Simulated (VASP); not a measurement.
# Fe2Pt (P-3m1) in VASP: single point with PBEsol+D4

Aim: the single point of Fe2Pt with PBEsol+D4.

Program: VASP 6.6.1. These are calculated values, not measurements. Logs are shortened: lines on timing, memory, paths and dates and some standing lists are left out, and cuts for length are marked.

## Step 1: The cell of the first run

It takes space group P-3m1 (No. 164, trigonal). Conventional cell: a = 2.618 Å, b = 2.618 Å, c = 6.277 Å, α = 90.00°, β = 90.00°, γ = 120.00°. Within 3.1 Å of Fe (site symmetry 3m) lie 9 Fe at 2.36 to 2.62 Å and 3 Pt at 2.69 Å. Pt (site symmetry -3m) has 6 Pt at 2.62 Å and 6 Fe at 2.69 Å within 3.5 Å.

## Step 2: Single point, PBEsol+D4

INCAR

```
  ALGO = Normal
  EDIFF = 1E-6
  ENCUT = 690
  GGA = PS
  GGA_COMPAT = F
  ISIF = 2
  ISMEAR = -1
  IVDW = 13
  LASPH = T
  LCHARG = F
  LREAL = F
  LWAVE = F
  NBANDS = 32
  NELM = 120
  PREC = Accurate
  SIGMA = 0.1
```

KPOINTS

```
k-points
0
Gamma
  14 14 6
```

POSCAR

```
Fe2Pt
1.0
    2.6175999200      0.0000000000      0.0000000000
   -1.3087999600      2.2669080200      0.0000000000
    0.0000000000      0.0000000000      6.2768510000
Fe Pt
2 1
Direct
    0.3333333333      0.6666666667      0.6445400000
    0.6666666667      0.3333333333      0.3554600000
    0.0000000000      0.0000000000      0.0000000000
```

Potentials or basis: VASP PAW PBE potentials, release 64 (Fe_sv, Pt_sv_GW).

On the command line:

```bash
cat potpaw_PBE.64/Fe_sv/POTCAR potpaw_PBE.64/Pt_sv_GW/POTCAR > POTCAR
mpirun -np 1 vasp_std > vasp.out
```

OUTCAR:

```text
EDIFF = 1E-6
   ENCUT = 690
   GGA = PS
   ISIF = 2
   ISMEAR = -1
   IVDW = 13
   LASPH = T
   LREAL = F
   NELM = 120
   PREC = Accurate

 ion  position               nearest neighbor table
   1  0.333  0.667  0.645-   2 2.36   2 2.36   2 2.36   3 2.69   3 2.69   3 2.69
   2  0.667  0.333  0.355-   1 2.36   1 2.36   1 2.36   3 2.69   3 2.69   3 2.69
   3  0.000  0.000  0.000-   1 2.69   2 2.69   2 2.69   1 2.69   2 2.69   1 2.69

  LATTYP: Found a hexagonal cell.
 ALAT       =     2.6175999200
 C/A-ratio  =     2.3979413172

  Lattice vectors:

 A1 = (   2.6175999200,   0.0000000000,   0.0000000000)
 A2 = (  -1.3087999600,   2.2669080200,   0.0000000000)
 A3 = (   0.0000000000,   0.0000000000,   6.2768510000)

Analysis of symmetry for initial positions (statically):
=====================================================================
 Subroutine PRICEL returns:
 Original cell was already a primitive cell.

 Routine SETGRP: Setting up the symmetry group for a
 hexagonal supercell.

 Subroutine GETGRP returns: Found 12 space group operations
 (whereof 12 operations were pure point group operations)
 out of a pool of 24 trial point group operations.

The static configuration has the point symmetry D_3d.

Analysis of symmetry for dynamics (positions and initial velocities):
=====================================================================
 Subroutine PRICEL returns:
 Original cell was already a primitive cell.

 Routine SETGRP: Setting up the symmetry group for a
 hexagonal supercell.

 Subroutine GETGRP returns: Found 12 space group operations
 (whereof 12 operations were pure point group operations)
 out of a pool of 24 trial point group operations.

The dynamic configuration has the point symmetry D_3d.

 Subroutine INISYM returns: Found 12 space group operations
 (whereof 12 operations are pure point group operations),
 and found     1 'primitive' translations

----------------------------------------------------------------------------------------

                                     Primitive cell

  volume of cell :      37.2459

  direct lattice vectors                    reciprocal lattice vectors
     2.617599920  0.000000000  0.000000000     0.382029352  0.220564750  0.000000000
    -1.308799960  2.266908020  0.000000000     0.000000000  0.441129499  0.000000000
     0.000000000  0.000000000  6.276851000     0.000000000  0.000000000  0.159315555

  length of vectors
     2.617599920  2.617599913  6.276851000     0.441129498  0.441129499  0.159315555

  position of ions in fractional coordinates (direct lattice)
     0.333333333  0.666666667  0.644540000
     0.666666667  0.333333333  0.355460000
     0.000000000  0.000000000  0.000000000

  ion indices of the primitive-cell ions
   primitive index   ion index
                 1           1
                 2           2
                 3           3

----------------------------------------------------------------------------------------

 KPOINTS: k-points

Automatic generation of k-mesh.
 Grid dimensions read from file:
 generate k-points for:   14   14    6

 Generating k-lattice:

  Cartesian coordinates                     Fractional coordinates (reciprocal lattice)
     0.027287811  0.015754625  0.000000000     0.071428571 -0.000000000  0.000000000
     0.000000000  0.031509250  0.000000000     0.000000000  0.071428571  0.000000000
     0.000000000  0.000000000  0.026552592     0.000000000  0.000000000  0.166666667

  Length of vectors
     0.031509250  0.031509250  0.026552592

  Shift w.r.t. Gamma in fractional coordinates (k-lattice)
     0.000000000  0.000000000  0.000000000

 Subroutine IBZKPT returns following result:
 ===========================================

 Found    128 irreducible k-points:

 Following reciprocal coordinates:
            Coordinates               Weight
  0.000000  0.000000  0.000000      1.000000
  0.071429  0.000000  0.000000      6.000000
  0.142857 -0.000000  0.000000      6.000000
  0.214286 -0.000000  0.000000      6.000000
  0.285714 -0.000000  0.000000      6.000000
  0.357143  0.000000  0.000000      6.000000
[... 16 lines left out ...]
  0.285714  0.285714  0.000000      6.000000
  0.357143  0.285714  0.000000      6.000000
 [... further k-points ...]
   k-points           NKPTS =    128   k-points in BZ     NKDIM =    128   number of bands    NBANDS=     32
   number of dos      NEDOS =    301   number of ions     NIONS =      3
   total plane-waves  NPLWV =  31104
   dimension x,y,z NGX =    24 NGY =   24 NGZ =   54
   dimension x,y,z NGXF=    48 NGYF=   48 NGZF=  108
   ions per type =               2   1
   NGX,Y,Z   is equivalent  to a cutoff of  15.24, 15.24, 14.30 a.u.
   NGXF,Y,Z  is equivalent  to a cutoff of  30.49, 30.49, 28.60 a.u.
 SYSTEM =  unknown system
   PREC   = accura    normal or accurate (medium, high low for compatibility)
   ISTART =      0    job   : 0-new  1-cont  2-samecut
   ICHARG =      2    charge: 1-file 2-atom 10-const
   ISPIN  =      1    spin polarized calculation?
   LNONCOLLINEAR =      F non collinear calculations
   LSORBIT =      F    spin-orbit coupling
   LASPH  =      T    aspherical Exc in radial PAW
   ENCUT  =  690.0 eV  50.71 Ry    7.12 a.u.   5.61  5.61 13.44*2*pi/ulx,y,z
   NELM   =    120;   NELMIN=  2; NELMDL= -5     # of ELM steps
   EDIFF  = 0.1E-05   stopping-criterion for ELM
   LREAL  =      F    real-space projection
[... 7 lines left out ...]
   TEBEG  =    0.0;   TEEND  =   0.0 temperature during run
   PSTRESS=    0.0 pullay stress
   NELECT =      50.0000    total number of electrons
   NUPDOWN=      -1.0000    fix difference up-down
   EMIN   =  10.00;   EMAX   =-10.00  energy-range for DOS
   EFERMI =   0.00;   METHOD = LEGACY
   ISMEAR =    -1;   SIGMA  =   0.10  broadening in eV -4-tet -1-fermi 0-gaus
   EFERMI_NEDOS =   21; number of points for ismear=-14 and -15
   IALGO  =     38    algorithm
   IMIX   =      4    mixing-type and parameters
     AMIX     =   0.40;   BMIX     =  1.00
     AMIX_MAG =   1.60;   BMIX_MAG =  1.00
  volume/ion in A,a.u.               =      12.42        83.78
  Fermi-wavevector in a.u.,A,eV,Ry     =   1.805948  3.412746 44.374682  3.261447
  Thomas-Fermi vector in A             =   2.865540
   LORBIT       =      0    0 simple, 1 ext, 2 COOP (PROOUT), +10 PAW based schemes
   GGA     = PS    functional components
   LHFCALC =     F    Hartree Fock is set to
   AEXX    =    0.0000 exact exchange contribution
   IVDW    =    13    specifies the selected vdW correction
   LEPSILON=     F    determine dielectric tensor
   LRPA    =     F    only Hartree local field effects (RPA)
 non-spin polarized calculation
  energy-cutoff  :      690.00
  volume of cell :       37.25
 maximum number of plane-waves:      1567
 NGX is ok and might be reduce to    24
   NGX = 11   NGY = 11   NGZ = 27

 number of electron      49.9999980 magnetization

 Free energy of the ion-electron system (eV)
  ---------------------------------------------------
  ext. energy  EPLUGINS =         0.00000000
  ---------------------------------------------------
  free energy    TOTEN  =       -24.63753114 eV

  energy without entropy =      -24.47425482  energy(sigma->0) =      -24.55589298

 E-fermi :  11.8222     XC(G=0): -14.1456

 val. band max:       11.8172111120   @ k =   0.0714   0.0714   0.3333
 cond. band min:      11.8241014855   @ k =  -0.1429   0.5000   0.1667
 fundamental gap:      0.0068903735
 Fermi energy:        11.8221817704

 k-point     1 :       0.0000    0.0000    0.0000
  band No.  band energies     occupation
      1     -87.4541      2.00000
      2     -74.9906      2.00000
      3     -74.9048      2.00000
      4     -41.4740      2.00000
      5     -41.3681      2.00000
      6     -41.2570      2.00000
[... 24 lines left out ...]
     31      22.9520      0.00000
     32      23.1676      0.00000

 k-point     2 :       0.0714    0.0000    0.0000
  band No.  band energies     occupation
      1     -87.4515      2.00000
      2     -74.9881      2.00000
      3     -74.9042      2.00000
      4     -41.4696      2.00000
      5     -41.3683      2.00000
      6     -41.2869      2.00000
[... 24 lines left out ...]
     31      23.1161      0.00000
     32      23.2390      0.00000

 k-point     3 :       0.1429   -0.0000    0.0000
  band No.  band energies     occupation
      1     -87.4446      2.00000
      2     -74.9809      2.00000
      3     -74.9026      2.00000
      4     -41.4575      2.00000
      5     -41.4057      2.00000
      6     -41.3333      2.00000
[... 24 lines left out ...]
     31      23.4285      0.00000
     32      23.5804      0.00000

 k-point     4 :       0.2143   -0.0000    0.0000
  band No.  band energies     occupation
      1     -87.4345      2.00000
      2     -74.9701      2.00000
      3     -74.9007      2.00000
      4     -41.5301      2.00000
      5     -41.4406      2.00000
      6     -41.3295      2.00000
[... 24 lines left out ...]
     31      23.6119      0.00000
     32      24.2014      0.00000

 k-point     5 :       0.2857   -0.0000    0.0000
  band No.  band energies     occupation
      1     -87.4233      2.00000
      2     -74.9573      2.00000
      3     -74.8994      2.00000
      4     -41.6751      2.00000
      5     -41.4243      2.00000
      6     -41.3577      2.00000
[... 584 lines left out ...]
     31      19.1036      0.00000
     32      20.7608      0.00000

 k-point    22 :       0.3571    0.2143    0.0000
  band No.  band energies     occupation
      1     -87.3999      2.00000
      2     -74.9225      2.00000
      3     -74.9046      2.00000
      4     -41.8347      2.00000
      5     -41.5796      2.00000
      6     -41.3731      2.00000
[... 24 lines left out ...]
     31      18.7048      0.00000
     32      20.1555      0.00000

 k-point    23 :       0.2857    0.2857    0.0000
  band No.  band energies     occupation
      1     -87.3993      2.00000
      2     -74.9211      2.00000
      3     -74.9053      2.00000
      4     -41.7976      2.00000
      5     -41.6268      2.00000
      6     -41.3638      2.00000
[... 24 lines left out ...]
     31      18.2906      0.00000
     32      19.3302      0.00000

 k-point    24 :       0.3571    0.2857    0.0000
  band No.  band energies     occupation
      1     -87.3978      2.00000
      2     -74.9157      2.00000
      3     -74.9087      2.00000
      4     -41.7754      2.00000
      5     -41.6747      2.00000
      6     -41.3547      2.00000
[... 24 lines left out ...]
     31      19.1803      0.00000
     32      20.3406      0.00000

 [... further k-points ...]

------------------------ aborting loop because EDIFF is reached ----------------------------------------

  DFT-D4 for vdW energy calculation

  Edisp (eV):   -0.85280

  FORCE on cell =-STRESS in cart. coord.  units (eV):
  Direction    XX          YY          ZZ          XY          YZ          ZX
  --------------------------------------------------------------------------------------
  -------------------------------------------------------------------------------------
  Total      -3.70452    -3.70452    -3.46457     0.00000     0.00000     0.00000
  in kB    -159.35422  -159.35422  -149.03251     0.00000     0.00000     0.00000
  external pressure =     -155.91 kB  Pullay stress =        0.00 kB

 VOLUME and BASIS-vectors are now :
 -----------------------------------------------------------------------------
  energy-cutoff  :      690.00
  volume of cell :       37.25
      direct lattice vectors                 reciprocal lattice vectors
     2.617599920  0.000000000  0.000000000     0.382029352  0.220564750  0.000000000
    -1.308799960  2.266908020  0.000000000     0.000000000  0.441129499  0.000000000
     0.000000000  0.000000000  6.276851000     0.000000000  0.000000000  0.159315555

 POSITION                                       TOTAL-FORCE (eV/Angst)
 -----------------------------------------------------------------------------------
     -0.00000      1.51127      4.04568         0.000000      0.000000     -0.103834
      1.30880      0.75564      2.23117        -0.000000      0.000000      0.103834
      0.00000      0.00000      0.00000         0.000000      0.000000      0.000000
 -----------------------------------------------------------------------------------
    total drift:                                0.000000      0.000000      0.000000

  FREE ENERGIE OF THE ION-ELECTRON SYSTEM (eV)
  ---------------------------------------------------
  free  energy   TOTEN  =       -25.4903321823 eV

  energy  without entropy=      -25.3270558605  energy(sigma->0) =      -25.40869402
```

It took 5.5 min on 1 thread of AMD EPYC 7R13 (Zen 3), shared host; peak memory 0.31 GiB.

What came out:

| Item | Value |
| --- | --- |
| Free energy | -25.4903 eV |
| Pressure | -15.6 GPa |
| Largest force | 0.104 eV/Å |
| Band gap on the k mesh | zero (bands 25 and 26 overlap by 1.43 eV) |
| Dispersion energy per atom | -0.284 eV |

Forces on the atoms (eV/Å):
```
Fe   0.000  0.000 -0.104
Fe   0.000  0.000  0.104
Pt   0.000  0.000  0.000
```

Stress tensor (GPa, compression positive):
```
-15.94   0.00   0.00
  0.00 -15.94   0.00
  0.00   0.00 -14.90
```

Levels at points of the mesh, in eV from the Fermi level:
```csv
k point,band 23,band 24,band 25,band 26,band 27,band 28
"(0.00, 0.00, 0.00)",-1.54,-0.81,-0.74,-0.74,-0.19,-0.19
"(0.50, 0.00, 0.00)",0.48,0.53,0.58,0.80,0.94,2.01
"(0.00, 0.00, 0.50)",-1.54,-1.16,-1.16,-0.26,-0.26,0.24
"(0.50, 0.00, 0.50)",-0.41,0.23,0.48,0.53,0.58,0.75
```

Caveat: the cell stands under tension; the PAW data sets were made with another functional, which shifts forces and pressure a little; spin-orbit coupling is left out, which moves the levels of the heavy elements; the run has no spin polarisation.
